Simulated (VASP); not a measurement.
# Ge (Cmcm) in VASP: notebook

Ge is run at these levels: PBEsol; tasks: single point.

Program: VASP 6.6.1. These are calculated values, not measurements. Logs are shortened: lines on timing, memory, paths and dates and some standing lists are left out, and cuts for length are marked.

### Step 1. The cell of the first run

Symmetry: Cmcm, No. 63, orthorhombic system. Conventional cell: a = 3.997 Å, b = 6.854 Å, c = 6.596 Å, α = 90.00°, β = 90.00°, γ = 90.00°. Within 3.2 Å of Ge (site symmetry m) lie 4 Ge at 2.43 to 2.47 Å.

### Step 2. Single point, PBEsol (strain -0.0100 x Voigt [0, 1, 0, 0, 0, 0])

INCAR reads:

```
SYSTEM = Ge
PREC     = Accurate       ! precision mode
ENCUT    = 520            ! plane-wave cutoff, eV
EDIFF    = 1E-7           ! SCF threshold, eV
ISMEAR   = 0              ! smearing method
SIGMA    = 0.15           ! smearing width, eV
LREAL    = .FALSE.        ! projectors in reciprocal space
LASPH    = .TRUE.         ! aspherical terms in the spheres
NELM     = 100            ! most SCF steps
ALGO     = Normal         ! electronic algorithm
ISIF     = 2              ! what is computed and relaxed
LWAVE    = .FALSE.        ! write WAVECAR
LCHARG   = .FALSE.        ! write CHGCAR
GGA      = PS             ! functional
NBANDS   = 36             ! bands
```

KPOINTS reads:

```
Automatic mesh
0
G
  12 12 8
  0 0 0
```

POSCAR reads:

```
Ge
1.0
    3.9969678618      0.0000000000      0.0000000000
   -1.9984839309      3.4268609494      0.0000000000
    0.0000000000      0.0000000000      6.5963651449
Ge
4
Direct
    0.6666666667      0.3333333333      0.0629118567
    0.3333333333      0.6666666667      0.5629118567
    0.6666666667      0.3333333333      0.4370881433
    0.3333333333      0.6666666667      0.9370881433
```

Potentials or basis: VASP PAW PBE potentials, release 64 (Ge_d).

On the command line:

```sh
$ cat potpaw_PBE.64/Ge_d/POTCAR > POTCAR
$ mpirun -np 1 vasp_std > vasp.out
```

OUTCAR:

```text
SYSTEM = Ge
   PREC = Accurate
   ENCUT = 520
   EDIFF = 1E-7
   ISMEAR = 0
   LREAL = .FALSE.
   LASPH = .TRUE.
   NELM = 100
   ISIF = 2
   GGA = PS

 ion  position               nearest neighbor table
   1  0.667  0.333  0.063-   4 2.43   4 2.45   4 2.45   3 2.47
   2  0.333  0.667  0.563-   3 2.43   3 2.45   3 2.45   4 2.47
   3  0.667  0.333  0.437-   2 2.43   2 2.45   2 2.45   1 2.47
   4  0.333  0.667  0.937-   1 2.43   1 2.45   1 2.45   2 2.47

  Warning from LATTYP: Monoclinic adjustment (A1->A3, A2->A1, A3->A2)!
  LATTYP: Found a base centered orthorhombic cell.
 ALAT       =     3.9969678618
 B/A-ratio  =     1.7147302995
 C/A-ratio  =     1.6503423027

  Lattice vectors:

 A1 = (   1.9984839309,  -3.4268609494,   0.0000000000)
 A2 = (   1.9984839309,   3.4268609494,   0.0000000000)
 A3 = (   0.0000000000,   0.0000000000,   6.5963651449)

Analysis of symmetry for initial positions (statically):
=====================================================================
 Subroutine PRICEL returns:
 Original cell was already a primitive cell.

 Routine SETGRP: Setting up the symmetry group for a
 base centered orthorhombic supercell.

 Subroutine GETGRP returns: Found  8 space group operations
 (whereof  4 operations were pure point group operations)
 out of a pool of  8 trial point group operations.

The static configuration has the point symmetry C_2h.
 The point group associated with its full space group is D_2h.

Analysis of symmetry for dynamics (positions and initial velocities):
=====================================================================
 Subroutine PRICEL returns:
 Original cell was already a primitive cell.

 Routine SETGRP: Setting up the symmetry group for a
 base centered orthorhombic supercell.

 Subroutine GETGRP returns: Found  8 space group operations
 (whereof  4 operations were pure point group operations)
 out of a pool of  8 trial point group operations.

The dynamic configuration has the point symmetry C_2h.
 The point group associated with its full space group is D_2h.

 Subroutine INISYM returns: Found  8 space group operations
 (whereof  4 operations are pure point group operations),
 and found     1 'primitive' translations

----------------------------------------------------------------------------------------

                                     Primitive cell

  volume of cell :      90.3508

  direct lattice vectors                    reciprocal lattice vectors
     3.996967862  0.000000000  0.000000000     0.250189652  0.145906124  0.000000000
    -1.998483931  3.426860949  0.000000000     0.000000000  0.291812249  0.000000000
     0.000000000  0.000000000  6.596365145     0.000000000  0.000000000  0.151598642

  length of vectors
     3.996967862  3.967028357  6.596365145     0.289626413  0.291812249  0.151598642

  position of ions in fractional coordinates (direct lattice)
     0.666666667  0.333333333  0.062911857
     0.333333333  0.666666667  0.562911857
     0.666666667  0.333333333  0.437088143
     0.333333333  0.666666667  0.937088143

  ion indices of the primitive-cell ions
   primitive index   ion index
                 1           1
                 2           2
                 3           3
                 4           4

----------------------------------------------------------------------------------------

 KPOINTS: Automatic mesh

Automatic generation of k-mesh.
 Grid dimensions read from file:
 generate k-points for:   12   12    8

 Generating k-lattice:

  Cartesian coordinates                     Fractional coordinates (reciprocal lattice)
     0.020849138  0.012158844  0.000000000     0.083333333 -0.000000000  0.000000000
     0.000000000  0.024317687  0.000000000     0.000000000  0.083333333  0.000000000
     0.000000000  0.000000000  0.018949830     0.000000000  0.000000000  0.125000000

  Length of vectors
     0.024135534  0.024317687  0.018949830

  Shift w.r.t. Gamma in fractional coordinates (k-lattice)
     0.000000000  0.000000000  0.000000000

 Subroutine IBZKPT returns following result:
 ===========================================

 Found    215 irreducible k-points:

 Following reciprocal coordinates:
            Coordinates               Weight
  0.000000  0.000000  0.000000      1.000000
  0.083333  0.000000  0.000000      4.000000
  0.166667  0.000000  0.000000      4.000000
  0.250000  0.000000  0.000000      4.000000
  0.333333  0.000000  0.000000      4.000000
  0.416667  0.000000  0.000000      4.000000
[... 16 lines left out ...]
  0.333333  0.166667  0.000000      4.000000
  0.416667  0.166667  0.000000      4.000000
 [... further k-points ...]
   k-points           NKPTS =    215   k-points in BZ     NKDIM =    215   number of bands    NBANDS=     36
   number of dos      NEDOS =    301   number of ions     NIONS =      4
   total plane-waves  NPLWV =  45000
   dimension x,y,z NGX =    30 NGY =   30 NGZ =   50
   dimension x,y,z NGXF=    60 NGYF=   60 NGZF=  100
   ions per type =               4
   NGX,Y,Z   is equivalent  to a cutoff of  12.48, 12.57, 12.60 a.u.
   NGXF,Y,Z  is equivalent  to a cutoff of  24.96, 25.14, 25.20 a.u.
 SYSTEM =  Ge
   PREC   = accura    normal or accurate (medium, high low for compatibility)
   ISTART =      0    job   : 0-new  1-cont  2-samecut
   ICHARG =      2    charge: 1-file 2-atom 10-const
   ISPIN  =      1    spin polarized calculation?
   LNONCOLLINEAR =      F non collinear calculations
   LSORBIT =      F    spin-orbit coupling
   LASPH  =      T    aspherical Exc in radial PAW
   ENCUT  =  520.0 eV  38.22 Ry    6.18 a.u.   7.43  7.38 12.26*2*pi/ulx,y,z
   NELM   =    100;   NELMIN=  2; NELMDL= -5     # of ELM steps
   EDIFF  = 0.1E-06   stopping-criterion for ELM
   LREAL  =      F    real-space projection
   EDIFFG = 0.1E-05   stopping-criterion for IOM
   NSW    =      0    number of steps for IOM
   IBRION =     -1    ionic relax: 0-MD 1-quasi-New 2-CG
   NFREE  =      0    steps in history (QN), initial steepest desc. (CG)
   ISIF   =      2    stress and relaxation
   ISYM   =      2    0-nonsym 1-usesym 2-fastsym
   POTIM  = 0.5000    time-step for ionic-motion
   TEBEG  =    0.0;   TEEND  =   0.0 temperature during run
   PSTRESS=    0.0 pullay stress
   NELECT =      56.0000    total number of electrons
   NUPDOWN=      -1.0000    fix difference up-down
   EMIN   =  10.00;   EMAX   =-10.00  energy-range for DOS
   EFERMI =   0.00;   METHOD = LEGACY
   ISMEAR =     0;   SIGMA  =   0.15  broadening in eV -4-tet -1-fermi 0-gaus
   EFERMI_NEDOS =   21; number of points for ismear=-14 and -15
   IALGO  =     38    algorithm
   IMIX   =      4    mixing-type and parameters
     AMIX     =   0.40;   BMIX     =  1.00
     AMIX_MAG =   1.60;   BMIX_MAG =  1.00
  volume/ion in A,a.u.               =      22.59       152.43
  Fermi-wavevector in a.u.,A,eV,Ry     =   1.395812  2.637702 26.508107  1.948291
  Thomas-Fermi vector in A             =   2.519227
   LORBIT       =      0    0 simple, 1 ext, 2 COOP (PROOUT), +10 PAW based schemes
   GGA     = PS    functional components
   LHFCALC =     F    Hartree Fock is set to
   AEXX    =    0.0000 exact exchange contribution
   IVDW    =     0    specifies the selected vdW correction
   LEPSILON=     F    determine dielectric tensor
   LRPA    =     F    only Hartree local field effects (RPA)
 non-spin polarized calculation
 Gauss-broadening in eV      SIGMA  =   0.15
  energy-cutoff  :      520.00
  volume of cell :       90.35
 maximum number of plane-waves:      2477
 NGX is ok and might be reduce to    30
   NGX = 15   NGY = 15   NGZ = 25

 number of electron      56.0000053 magnetization

 Free energy of the ion-electron system (eV)
  ---------------------------------------------------
  ext. energy  EPLUGINS =         0.00000000
  ---------------------------------------------------
  free energy    TOTEN  =       -19.68079902 eV

  energy without entropy =      -19.67917625  energy(sigma->0) =      -19.67998763

 E-fermi :   4.9885     XC(G=0): -10.1348

 val. band max:        4.9777189300   @ k =   0.0000   0.0000   0.0000
 cond. band min:       5.0416685157   @ k =   0.0000   0.0000   0.0000
 fundamental gap:      0.0639495857
 Fermi energy:         4.9885165999

 k-point     1 :       0.0000    0.0000    0.0000
  band No.  band energies     occupation
      1     -19.9291      2.00000
      2     -19.9217      2.00000
      3     -19.8910      2.00000
      4     -19.8826      2.00000
      5     -19.8814      2.00000
      6     -19.8696      2.00000
[... 28 lines left out ...]
     35       9.5522      0.00000
     36      10.9107      0.00000

 k-point     2 :       0.0833    0.0000    0.0000
  band No.  band energies     occupation
      1     -19.9316      2.00000
      2     -19.9255      2.00000
      3     -19.8929      2.00000
      4     -19.8866      2.00000
      5     -19.8833      2.00000
      6     -19.8640      2.00000
[... 28 lines left out ...]
     35       9.8384      0.00000
     36      11.3611      0.00000

 k-point     3 :       0.1667    0.0000    0.0000
  band No.  band energies     occupation
      1     -19.9378      2.00000
      2     -19.9306      2.00000
      3     -19.8976      2.00000
      4     -19.8960      2.00000
      5     -19.8833      2.00000
      6     -19.8551      2.00000
[... 28 lines left out ...]
     35      10.6296      0.00000
     36      10.6521      0.00000
[... 742 lines left out ...]
 k-point    23 :       0.3333    0.1667    0.0000
  band No.  band energies     occupation
      1     -19.9449      2.00000
      2     -19.9392      2.00000
      3     -19.9258      2.00000
      4     -19.9208      2.00000
      5     -19.8436      2.00000
      6     -19.8196      2.00000
[... 28 lines left out ...]
     35      11.4874      0.00000
     36      12.4308      0.00000

 k-point    24 :       0.4167    0.1667    0.0000
  band No.  band energies     occupation
      1     -19.9464      2.00000
      2     -19.9362      2.00000
      3     -19.9302      2.00000
      4     -19.9231      2.00000
      5     -19.8347      2.00000
      6     -19.8128      2.00000
[... 28 lines left out ...]
     35      12.2592      0.00000
     36      12.7637      0.00000

 [... further k-points ...]

------------------------ aborting loop because EDIFF is reached ----------------------------------------

  FORCE on cell =-STRESS in cart. coord.  units (eV):
  Direction    XX          YY          ZZ          XY          YZ          ZX
  --------------------------------------------------------------------------------------
  -------------------------------------------------------------------------------------
  Total        0.1247510      0.9309771      0.0080122      0.0000000      0.0000000      0.0000000
  in kB        2.2121912     16.5088856      0.1420785      0.0000000      0.0000000      0.0000000
  external PRESSURE =       6.2877184 kB  Pullay stress =       0.0000000 kB

 VOLUME and BASIS-vectors are now :
 -----------------------------------------------------------------------------
  energy-cutoff  :      520.00
  volume of cell :       90.35
      direct lattice vectors                 reciprocal lattice vectors
     3.996967862  0.000000000  0.000000000     0.250189652  0.145906124  0.000000000
    -1.998483931  3.426860949  0.000000000     0.000000000  0.291812249  0.000000000
     0.000000000  0.000000000  6.596365145     0.000000000  0.000000000  0.151598642

 POSITION                                       TOTAL-FORCE (eV/Angst)
 -----------------------------------------------------------------------------------
      1.99848      1.14229      0.41499         0.000000      0.078486      0.047833
     -0.00000      2.28457      3.71317        -0.000000     -0.078486      0.047833
      1.99848      1.14229      2.88319         0.000000      0.078486     -0.047833
     -0.00000      2.28457      6.18138        -0.000000     -0.078486     -0.047833
 -----------------------------------------------------------------------------------
    total drift:                               -0.000000      0.000000     -0.000000

  FREE ENERGIE OF THE ION-ELECTRON SYSTEM (eV)
  ---------------------------------------------------
  free  energy   TOTEN  =       -19.6807990184 eV

  energy  without entropy=      -19.6791762502  energy(sigma->0) =      -19.67998763
```

It took 16 min on 1 thread of Oxide Virtual Turin-like, shared host; peak memory 0.53 GiB.

What came out:

* Free energy: -19.6808 eV
* Pressure: 0.6 GPa
* Largest force: 0.092 eV/Å
* Band gap on the k mesh: zero (filled and empty bands overlap)

Forces on the atoms (eV/Å):
```
Ge   0.000  0.078  0.048
Ge   0.000 -0.078  0.048
Ge   0.000  0.078 -0.048
Ge   0.000 -0.078 -0.048
```

Caveat: the cell differs from its parent crystal (strain -0.0100 x Voigt [0, 1, 0, 0, 0, 0]); the PAW data sets were made with another functional, which shifts forces and pressure a little.

[end of part 1 of 2]
